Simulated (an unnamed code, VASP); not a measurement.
## Two plane-wave programs on CaGaSiH

```
Ca Ga Si H
1.0
     4.09110    0.00000    0.00000
    -2.04555    3.54300    0.00000
     0.00000    0.00000    4.76280
Ca Ga Si H
1 1 1 1
Direct
  0.33333 0.66667 0.00000
  0.00000 0.00000 0.55680
  0.66667 0.33333 0.43370
  0.00000 0.00000 0.92500
```

Alike in both runs: task single point; functional LDA; k mesh 6 × 6 × 4; no spin polarisation.

```csv
,VASP,unnamed code
version,VASP 6.6.1,unnamed code
potentials or method,"VASP PAW LDA potentials, release 64 (Ca_sv, Ga_d, Si, H), cutoff 500 eV","plane waves, PAW"
occupations,"gaussian, width 0.01 eV",fixed
valence electrons in the cell,28,28
```

|  | VASP | unnamed code | unnamed code less VASP |
| --- | --- | --- | --- |
| pressure (GPa) | -4.3 | -4.5 | -0.15 |
| traceless stress, the component that is largest in VASP (GPa) | 0.30 | 0.34 | +0.044 |

The unnamed code warns that its potentials were made for another functional, while VASP's fit it. LDA's correlation is that of Perdew and Zunger in VASP and of Perdew and Wang (1992) in the unnamed code.
